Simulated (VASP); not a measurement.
# LiSb3 (Pm-3m) in VASP: single point with PBE-based global hybrid with 15 % exact exchange

Aim: the single point of LiSb3 with PBE-based global hybrid with 15 % exact exchange.

All numbers are computed with VASP 6.6.1; they aren't measurements. Logs are shortened: lines on timing, memory, paths and dates and some standing lists are left out, and cuts for length are marked.

## (1) The cell of the first run

The structure is cubic, space group Pm-3m (No. 221). Conventional cell: a = 4.681 Å, b = 4.681 Å, c = 4.681 Å, α = 90.00°, β = 90.00°, γ = 90.00°. Within 4.4 Å of Li (site symmetry m-3m) lie 12 Sb at 3.31 Å. Sb (site symmetry 4/mmm) has 4 Li at 3.31 Å and 8 Sb at 3.31 Å within 4.4 Å.

## (2) Single point, PBE-based global hybrid with 15 % exact exchange

The input, POSCAR:

```
LiSb3
1.0
    4.6810200000      0.0000000000      0.0000000000
    0.0000000000      4.6810200000      0.0000000000
    0.0000000000      0.0000000000      4.6810200000
Li Sb
1 3
Direct
    0.0000000000      0.0000000000      0.0000000000
    0.5000000000      0.0000000000      0.5000000000
    0.0000000000      0.5000000000      0.5000000000
    0.5000000000      0.5000000000      0.0000000000
```

The input, INCAR.step1:

```
SYSTEM = LiSb3
  PREC = Accurate
  ENCUT = 650
  EDIFF = 1E-5
  ISMEAR = 0
  SIGMA = 0.01
  LREAL = .FALSE.
  LASPH = .TRUE.
  NELM = 120
  ALGO = Normal
  ISIF = 2
  LWAVE = .TRUE.
  LCHARG = .FALSE.
  GGA = PE
  NBANDS = 17
  GGA_COMPAT = .FALSE.
```

The input, INCAR.step2:

```
SYSTEM = LiSb3
  PREC = Accurate
  ENCUT = 650
  EDIFF = 1E-6
  ISMEAR = 0
  SIGMA = 0.01
  LREAL = .FALSE.
  LASPH = .TRUE.
  NELM = 120
  ALGO = Normal
  ISIF = 2
  LWAVE = .FALSE.
  LCHARG = .FALSE.
  GGA = PE
  LHFCALC = .TRUE.
  AEXX = 0.15
  PRECFOCK = Normal
  ISTART = 1
  NBANDS = 17
  GGA_COMPAT = .FALSE.
```

The input, KPOINTS:

```
regular mesh
0
G
  2 2 2
  0 0 0
```

Potentials or basis: VASP PAW PBE potentials, release 64 (Li_sv, Sb).

Run with:

```console
cat potpaw_PBE.64/Li_sv/POTCAR potpaw_PBE.64/Sb/POTCAR > POTCAR
cp INCAR.step1 INCAR
mpirun -np 1 vasp_std > vasp.out
cp INCAR.step2 INCAR
mpirun -np 1 vasp_std > vasp.out
```

OUTCAR:

```text
SYSTEM = LiSb3
   PREC = Accurate
   ENCUT = 650
   EDIFF = 1E-6
   ISMEAR = 0
   LREAL = .FALSE.
   LASPH = .TRUE.
   NELM = 120
   ISIF = 2
   GGA = PE
   LHFCALC = .TRUE.
   AEXX = 0.15
   PRECFOCK = Normal
   ISTART = 1

 ion  position               nearest neighbor table
   1  0.000  0.000  0.000-
   2  0.500  0.000  0.500-   3 3.31   4 3.31   4 3.31   3 3.31   4 3.31   4 3.31   3 3.31   3 3.31

   3  0.000  0.500  0.500-   2 3.31   4 3.31   4 3.31   2 3.31   2 3.31   4 3.31   4 3.31   2 3.31

   4  0.500  0.500  0.000-   2 3.31   3 3.31   2 3.31   3 3.31   2 3.31   2 3.31   3 3.31   3 3.31

  LATTYP: Found a simple cubic cell.
 ALAT       =     4.6810200000

  Lattice vectors:

 A1 = (   4.6810200000,   0.0000000000,   0.0000000000)
 A2 = (   0.0000000000,   4.6810200000,   0.0000000000)
 A3 = (   0.0000000000,   0.0000000000,   4.6810200000)

Analysis of symmetry for initial positions (statically):
=====================================================================
 Subroutine PRICEL returns:
 Original cell was already a primitive cell.

 Routine SETGRP: Setting up the symmetry group for a
 simple cubic supercell.

 Subroutine GETGRP returns: Found 48 space group operations
 (whereof 48 operations were pure point group operations)
 out of a pool of 48 trial point group operations.

The static configuration has the point symmetry O_h .

Analysis of symmetry for dynamics (positions and initial velocities):
=====================================================================
 Subroutine PRICEL returns:
 Original cell was already a primitive cell.

 Routine SETGRP: Setting up the symmetry group for a
 simple cubic supercell.

 Subroutine GETGRP returns: Found 48 space group operations
 (whereof 48 operations were pure point group operations)
 out of a pool of 48 trial point group operations.

The dynamic configuration has the point symmetry O_h .

 Subroutine INISYM returns: Found 48 space group operations
 (whereof 48 operations are pure point group operations),
 and found     1 'primitive' translations

----------------------------------------------------------------------------------------

                                     Primitive cell

  volume of cell :     102.5703

  direct lattice vectors                    reciprocal lattice vectors
     4.681020000  0.000000000  0.000000000     0.213628654  0.000000000  0.000000000
[... 79 lines left out ...]
   PSTRESS=    0.0 pullay stress
   NELECT =      18.0000    total number of electrons
   NUPDOWN=      -1.0000    fix difference up-down
   EMIN   =  10.00;   EMAX   =-10.00  energy-range for DOS
   EFERMI =   0.00;   METHOD = LEGACY
   ISMEAR =     0;   SIGMA  =   0.01  broadening in eV -4-tet -1-fermi 0-gaus
   EFERMI_NEDOS =   21; number of points for ismear=-14 and -15
   IALGO  =     38    algorithm
   IMIX   =      1    mixing-type and parameters
     AMIX     =   0.40;   BMIX     =  1.00
     AMIX_MAG =   1.60;   BMIX_MAG =  1.00
  volume/ion in A,a.u.               =      25.64       173.04
  Fermi-wavevector in a.u.,A,eV,Ry     =   0.916555  1.732038 11.429887  0.840073
  Thomas-Fermi vector in A             =   2.041424
   LORBIT       =      0    0 simple, 1 ext, 2 COOP (PROOUT), +10 PAW based schemes
   GGA     = PE    functional components
   LHFCALC =     T    Hartree Fock is set to
   PRECFOCK=normal    Normal, Fast or Accurate (Low or Medium for compatibility)
   ENCUT4O =  -1.0   cutoff for four orbital integrals eV
   NKREDX  =     1    reduce k-point grid by
   NKREDY  =     1    reduce k-point grid by
   NKREDZ  =     1    reduce k-point grid by
   AEXX    =    0.1500 exact exchange contribution
   HFSCREEN=    0.0000 screening length (either q_TF or 0.3 A-1)
   HFSCREENC=   0.0000 screening length for correlation (either q_TF or 0.3 A-1)
   ENCUTFOCK=  -1.0 apply spherical cutoff to Coloumb kernel
   IVDW    =     0    specifies the selected vdW correction
   LEPSILON=     F    determine dielectric tensor
   LRPA    =     F    only Hartree local field effects (RPA)
 non-spin polarized calculation
 Gauss-broadening in eV      SIGMA  =   0.01
  energy-cutoff  :      650.00
  volume of cell :      102.57
 maximum number of plane-waves:      3900
 NGX is ok and might be reduce to    40

 number of electron      18.0000007 magnetization

 Free energy of the ion-electron system (eV)
  ---------------------------------------------------
  ext. energy  EPLUGINS =         0.00000000
  ---------------------------------------------------
  free energy    TOTEN  =       -16.04266496 eV

  energy without entropy =      -16.04266496  energy(sigma->0) =      -16.04266496

 E-fermi :   5.6319     XC(G=0):  -8.3033

 val. band max:        5.5111362119   @ k =   0.5000   0.0000   0.0000
 cond. band min:       6.1925908761   @ k =   0.5000   0.5000   0.0000
 fundamental gap:      0.6814546642
 Fermi energy:         5.6319345398

 k-point     1 :       0.0000    0.0000    0.0000
  band No.  band energies     occupation
      1     -43.1464      2.00000
      2      -6.5227      2.00000
      3      -1.1307      2.00000
      4      -1.1307      2.00000
      5       2.0058      2.00000
      6       2.0058      2.00000
[... 57 lines left out ...]
      4      -3.0894      2.00000
      5       0.0890      2.00000
      6       1.5652      2.00000
[... 9 lines left out ...]
     16      15.5579      0.00000
     17      15.5579      0.00000

------------------------ aborting loop because EDIFF is reached ----------------------------------------

  FORCE on cell =-STRESS in cart. coord.  units (eV):
  Direction    XX          YY          ZZ          XY          YZ          ZX
  --------------------------------------------------------------------------------------
  -------------------------------------------------------------------------------------
  Total       -1.3014476     -1.3014476     -1.3014476      0.0000000     -0.0000000      0.0000000
  in kB      -20.3289894    -20.3289894    -20.3289894      0.0000000     -0.0000000      0.0000000
  external PRESSURE =     -20.3289894 kB  Pullay stress =       0.0000000 kB

 VOLUME and BASIS-vectors are now :
 -----------------------------------------------------------------------------
  energy-cutoff  :      650.00
  volume of cell :      102.57
      direct lattice vectors                 reciprocal lattice vectors
     4.681020000  0.000000000  0.000000000     0.213628654  0.000000000  0.000000000
     0.000000000  4.681020000  0.000000000     0.000000000  0.213628654  0.000000000
     0.000000000  0.000000000  4.681020000     0.000000000  0.000000000  0.213628654

 POSITION                                       TOTAL-FORCE (eV/Angst)
 -----------------------------------------------------------------------------------
      0.00000      0.00000      0.00000         0.000000      0.000000      0.000000
      2.34051      0.00000      2.34051         0.000000      0.000000      0.000000
      0.00000      2.34051      2.34051         0.000000      0.000000      0.000000
      2.34051      2.34051      0.00000         0.000000      0.000000      0.000000
 -----------------------------------------------------------------------------------
    total drift:                               -0.000001     -0.000001     -0.000001

  FREE ENERGIE OF THE ION-ELECTRON SYSTEM (eV)
  ---------------------------------------------------
  free  energy   TOTEN  =       -16.0426649600 eV

  energy  without entropy=      -16.0426649600  energy(sigma->0) =      -16.04266496
```

OUTCAR.step1:

```text
SYSTEM = LiSb3
   PREC = Accurate
   ENCUT = 650
   EDIFF = 1E-5
   ISMEAR = 0
   LREAL = .FALSE.
[... 289 lines left out ...]
      2.34051      0.00000      2.34051         0.000000      0.000000      0.000000
      0.00000      2.34051      2.34051         0.000000      0.000000      0.000000
      2.34051      2.34051      0.00000         0.000000      0.000000      0.000000
 -----------------------------------------------------------------------------------
    total drift:                                0.000000     -0.000000     -0.000000

  FREE ENERGIE OF THE ION-ELECTRON SYSTEM (eV)
  ---------------------------------------------------
  free  energy   TOTEN  =       -13.2177444796 eV

  energy  without entropy=      -13.2177444796  energy(sigma->0) =      -13.21774448
```

It used 110 s of CPU time on 1 thread of Intel(R) Xeon(R) Processor (Emerald Rapids), on a shared host.

Results:

| Property | Result |
| --- | --- |
| Free energy | -16.0427 eV |
| Pressure | -2.0 GPa |
| Band gap on the k mesh | zero (bands 9 and 10 overlap by 2.48 eV) |

Caveat: the k points lie up to 0.67 Å⁻¹ apart, too coarse for converged energies and pressures of a metal; the PAW data sets were made with another functional, which shifts forces and pressure a little; spin-orbit coupling is left out, which moves the levels of the heavy elements.

The gap in the log of VASP goes by the Fermi energy; the results here count the filled bands.